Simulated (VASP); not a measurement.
Here is a VASP 6.6.1 calculation.

Contents of INCAR:

```
SYSTEM = Al
PREC = Accurate
ENCUT = 520
EDIFF = 1E-6
ISMEAR = 0
SIGMA = 0.15
LREAL = .False.
LASPH = .True.
NELM = 60
ALGO = Fast
ISIF = 2
LWAVE = .False.
LCHARG = .False.
GGA = PS
NBANDS = 8
```

The input KPOINTS:

```
regular mesh
0
Gamma
  26 26 26
  0 0 0
```

The input POSCAR:

```
Al
1.0
   -1.5582458338      1.6546321740      1.6064390039
    1.5582458338     -1.6546321740      1.6064390039
    1.5582458338      1.6546321740     -1.6064390039
Al
1
Direct
    0.0000000000      0.0000000000      0.0000000000
```

Potentials or basis: VASP PAW PBE potentials, release 64 (Al).

Launch:

```bash
$ cat potpaw_PBE.64/Al/POTCAR > POTCAR
$ mpirun -np 1 vasp_std > vasp.out
```

Problem. Predict the pressure.

Solution. 0.1 GPa.

Problem. Estimate the band gap on the k mesh.

Solution. Zero (an odd number of electrons rules out a gap without spin polarisation).

Stress tensor (GPa, compression positive):
```
-0.97  0.00  0.00
 0.00  1.14  0.00
 0.00  0.00 -0.01
```

Caveat: the cell differs from its parent crystal (strain -0.0300 x Voigt [1, -1, 0, 0, 0, 0]); the PAW data sets were made with another functional, which shifts forces and pressure a little.

Timing: a run of the PBEsol single point behind this took 3 min (wall time) on one MPI rank of Intel Xeon 6975P-C (Granite Rapids). The host was shared with other jobs, which can slow a run.
